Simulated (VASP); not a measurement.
# Sr (Fm-3m) in VASP: further runs

The runs below take Sr through relaxation of cell and atoms, single point, with revPBE.

Program: VASP 6.6.1. These are calculated values, not measurements. Logs are shortened: lines on timing, memory, paths and dates and some standing lists are left out, and cuts for length are marked.

### Step 1. The cell of the first run

It takes space group Fm-3m (No. 225, cubic). Conventional cell: a = 6.085 Å, b = 6.085 Å, c = 6.085 Å, α = 90.00°, β = 90.00°, γ = 90.00°. Sr (site symmetry m-3m) has 12 Sr at 4.30 Å within 5.6 Å.

### Step 2. Relaxation of cell and atoms, revPBE

Input file INCAR:

```
PREC = Accurate
ENCUT = 500
EDIFF = 1E-7
ISMEAR = -1
SIGMA = 0.1
LREAL = False
LASPH = True
NELM = 120
ALGO = Normal
ISIF = 3
LWAVE = False
LCHARG = False
GGA = RE
IBRION = 2
NSW = 80
EDIFFG = -0.01
GGA_COMPAT = False
NELMIN = 4
```

Input file KPOINTS:

```
regular mesh
0
Gamma
  9 9 9
```

Input file POSCAR:

```
Sr
1.0
    0.0000000000      3.0423500000      3.0423500000
    3.0423500000      0.0000000000      3.0423500000
    3.0423500000      3.0423500000      0.0000000000
Sr
1
Direct
    0.0000000000      0.0000000000      0.0000000000
```

Potentials or basis: VASP PAW PBE potentials, release 64 (Sr_sv).

The run is started by

```console
$ cat potpaw_PBE.64/Sr_sv/POTCAR > POTCAR
$ mpirun -np 1 vasp_std > vasp.out
```

OUTCAR:

```text
PREC = Accurate
   ENCUT = 500
   EDIFF = 1E-7
   ISMEAR = -1
   LREAL = False
   LASPH = True
   NELM = 120
   ISIF = 3
   GGA = RE
   IBRION = 2
   NSW = 80
   EDIFFG = -0.01
   NELMIN = 4

 ion  position               nearest neighbor table
   1  0.000  0.000  0.000-

  LATTYP: Found a face centered cubic cell.
 ALAT       =     6.0847000000

  Lattice vectors:

 A1 = (   0.0000000000,   3.0423500000,   3.0423500000)
 A2 = (   3.0423500000,   0.0000000000,   3.0423500000)
 A3 = (   3.0423500000,   3.0423500000,   0.0000000000)

Analysis of symmetry for initial positions (statically):
=====================================================================
 Subroutine PRICEL returns:
 Original cell was already a primitive cell.

 Routine SETGRP: Setting up the symmetry group for a
 face centered cubic supercell.

 Subroutine GETGRP returns: Found 48 space group operations
 (whereof 48 operations were pure point group operations)
 out of a pool of 48 trial point group operations.

The static configuration has the point symmetry O_h .

Analysis of symmetry for dynamics (positions and initial velocities):
=====================================================================
 Subroutine PRICEL returns:
 Original cell was already a primitive cell.

 Routine SETGRP: Setting up the symmetry group for a
 face centered cubic supercell.

 Subroutine GETGRP returns: Found 48 space group operations
 (whereof 48 operations were pure point group operations)
 out of a pool of 48 trial point group operations.

The dynamic configuration has the point symmetry O_h .

 Subroutine INISYM returns: Found 48 space group operations
 (whereof 48 operations are pure point group operations),
 and found     1 'primitive' translations

----------------------------------------------------------------------------------------

                                     Primitive cell

  volume of cell :      56.3193

  direct lattice vectors                    reciprocal lattice vectors
     0.000000000  3.042350000  3.042350000    -0.164346640  0.164346640  0.164346640
     3.042350000  0.000000000  3.042350000     0.164346640 -0.164346640  0.164346640
     3.042350000  3.042350000  0.000000000     0.164346640  0.164346640 -0.164346640

  length of vectors
     4.302532631  4.302532631  4.302532631     0.284656730  0.284656730  0.284656730

  position of ions in fractional coordinates (direct lattice)
[... 86 lines left out ...]
   TEBEG  =    0.0;   TEEND  =   0.0 temperature during run
   PSTRESS=    0.0 pullay stress
   NELECT =      10.0000    total number of electrons
   NUPDOWN=      -1.0000    fix difference up-down
   EMIN   =  10.00;   EMAX   =-10.00  energy-range for DOS
   EFERMI =   0.00;   METHOD = LEGACY
   ISMEAR =    -1;   SIGMA  =   0.10  broadening in eV -4-tet -1-fermi 0-gaus
   EFERMI_NEDOS =   21; number of points for ismear=-14 and -15
   IALGO  =     38    algorithm
   IMIX   =      4    mixing-type and parameters
     AMIX     =   0.40;   BMIX     =  1.00
     AMIX_MAG =   1.60;   BMIX_MAG =  1.00
  volume/ion in A,a.u.               =      56.32       380.06
  Fermi-wavevector in a.u.,A,eV,Ry     =   0.920144  1.738819 11.519569  0.846664
  Thomas-Fermi vector in A             =   2.045416
   LORBIT       =      0    0 simple, 1 ext, 2 COOP (PROOUT), +10 PAW based schemes
   GGA     = RE    functional components
   LHFCALC =     F    Hartree Fock is set to
   AEXX    =    0.0000 exact exchange contribution
   IVDW    =     0    specifies the selected vdW correction
   LEPSILON=     F    determine dielectric tensor
   LRPA    =     F    only Hartree local field effects (RPA)
 conjugate gradient relaxation of ions
 non-spin polarized calculation
  energy-cutoff  :      500.00
  volume of cell :       56.32
 maximum number of plane-waves:      1459
   NGX = 15   NGY = 15   NGZ = 15

--------------------------------------- Ionic step        1  -------------------------------------------

 number of electron      10.0000000 magnetization

 Free energy of the ion-electron system (eV)
  ---------------------------------------------------
  ext. energy  EPLUGINS =         0.00000000
  ---------------------------------------------------
  free energy    TOTEN  =        -1.50002153 eV

  energy without entropy =       -1.45414647  energy(sigma->0) =       -1.47708400

------------------------ aborting loop because EDIFF is reached ----------------------------------------

  FORCE on cell =-STRESS in cart. coord.  units (eV):
  Direction    XX          YY          ZZ          XY          YZ          ZX
  --------------------------------------------------------------------------------------
  -------------------------------------------------------------------------------------
  Total        0.0960931      0.0960931      0.0960931      0.0000000     -0.0000000     -0.0000000
  in kB        2.7336641      2.7336641      2.7336641      0.0000000     -0.0000000     -0.0000000
  external PRESSURE =       2.7336641 kB  Pullay stress =       0.0000000 kB
[... 57 lines left out ...]
--------------------------------------- Ionic step        3  -------------------------------------------

 number of electron      10.0000000 magnetization

 Free energy of the ion-electron system (eV)
  ---------------------------------------------------
  ext. energy  EPLUGINS =         0.00000000
  ---------------------------------------------------
  free energy    TOTEN  =        -1.50114869 eV

  energy without entropy =       -1.45470713  energy(sigma->0) =       -1.47792791

 E-fermi :   1.4753     XC(G=0):  -7.1220

 val. band max:        1.4550205346   @ k =  -0.3333   0.4444   0.2222
 cond. band min:       1.5045112148   @ k =  -0.4444   0.2222   0.0000
 fundamental gap:      0.0494906802
 Fermi energy:         1.4753315007

 k-point     1 :       0.0000    0.0000    0.0000
  band No.  band energies     occupation
      1     -35.2495      2.00000
      2     -17.1473      2.00000
      3     -17.1473      2.00000
      4     -17.1473      2.00000
      5      -2.0539      2.00000
      6       3.8289      0.00000
      7       3.8289      0.00000
      8       3.8289      0.00000
      9       5.2227      0.00000
[... 265 lines left out ...]
 k-point    24 :       0.4444    0.4444    0.0000
  band No.  band energies     occupation
      1     -35.2355      2.00000
      2     -17.2951      2.00000
      3     -17.2048      2.00000
      4     -17.2048      2.00000
      5       0.7798      1.99809
      6       1.9425      0.01853
      7       2.4972      0.00007
      8       5.9453      0.00000
      9       5.9453      0.00000

 [... further k-points ...]
[... 5 lines left out ...]
  --------------------------------------------------------------------------------------
  -------------------------------------------------------------------------------------
  Total       -0.0020500     -0.0020500     -0.0020500     -0.0000000      0.0000000      0.0000000
  in kB       -0.0569295     -0.0569295     -0.0569295     -0.0000000      0.0000000      0.0000000
  external PRESSURE =      -0.0569295 kB  Pullay stress =       0.0000000 kB
[... 16 lines left out ...]
  FREE ENERGIE OF THE ION-ELECTRON SYSTEM (eV)
  ---------------------------------------------------
  free  energy   TOTEN  =        -1.5011486937 eV

  energy  without entropy=       -1.4547071271  energy(sigma->0) =       -1.47792791

 reached required accuracy - stopping structural energy minimisation
```

Wall time 28 s (1 thread of Intel Xeon 8481C, shared host); peak memory 0.19 GiB.

What came out:

| Item | Value |
| --- | --- |
| Free energy | -1.5011 eV |
| Relaxed volume | 57.69 Å³/atom |
| Relaxed cell | a = 4.337 Å, b = 4.337 Å, c = 4.337 Å, α = 60.00°, β = 60.00°, γ = 60.00° |
| Space group after relaxing (to 0.1 Å) | Fm-3m (No. 225) |
| Energy gained by relaxing | 1.1 meV/atom |
| Ionic steps | 3 |
| Pressure after relaxing | 0.0 GPa |

The path:
```
step  energy change (eV)  largest force (eV/Å)  pressure (GPa)  volume (Å³)
   1              0.0000                0.0000            0.27        56.32
   2             -0.0009                0.0000            0.11        57.11
   3             -0.0011                0.0000           -0.01        57.69
```

Final structure:
```cif
data_structure
_symmetry_space_group_name_H-M 'P 1'
_symmetry_Int_Tables_number 1
_cell_length_a 4.3373
_cell_length_b 4.3373
_cell_length_c 4.3373
_cell_angle_alpha 60.000
_cell_angle_beta 60.000
_cell_angle_gamma 60.000
_cell_volume 57.69
loop_
_atom_site_label
_atom_site_type_symbol
_atom_site_fract_x
_atom_site_fract_y
_atom_site_fract_z
_atom_site_occupancy
Sr1 Sr 0.00000 0.00000 0.00000 1
```

Caveat: the PAW data sets were made with another functional, which shifts forces and pressure a little. Zero-point motion and thermal expansion aren't in these numbers.

### Step 3. Single point, revPBE, non-collinear spin, zero start, spin-orbit coupling

This run uses another cell than the first one, of 57.64 Å³/atom.

Input file INCAR:

```
PREC = Accurate
ENCUT = 500
EDIFF = 1E-6
ISMEAR = -1
SIGMA = 0.1
LREAL = False
LASPH = True
NELM = 200
ALGO = Normal
ISIF = 2
LWAVE = False
LCHARG = False
LNONCOLLINEAR = True
MAGMOM = 0 0 0
LORBIT = 11
LSORBIT = True
GGA_COMPAT = False
LORBMOM = True
GGA = RE
NBANDS = 21
```

KPOINTS is that of step 2.

Input file POSCAR:

```
Sr
1.0
    0.0000000000      3.0660313560      3.0660313560
    3.0660313560      0.0000000000      3.0660313560
    3.0660313560      3.0660313560      0.0000000000
Sr
1
Direct
    0.0000000000      0.0000000000      0.0000000000
```

Potentials or basis: VASP PAW PBE potentials, release 64 (Sr_sv).

The run is started by

```console
$ cat potpaw_PBE.64/Sr_sv/POTCAR > POTCAR
$ mpirun -np 1 vasp_ncl > vasp.out
```

Run time: 62 s. Hardware: 1 thread of Intel Xeon (Emerald Rapids), shared host; peak memory 0.32 GiB.

It converged, with:

- Free energy: -1.5883 eV
- Pressure: 0.0 GPa
- Net moment: 0.00 μB per cell
- Valence electrons inside the program's atomic spheres: Sr 7.94

Moments on the atoms (μB; x, y, z):
```
Sr  0.00 0.00 0.00
```

Caveat: the PAW data sets were made with another functional, which shifts forces and pressure a little.
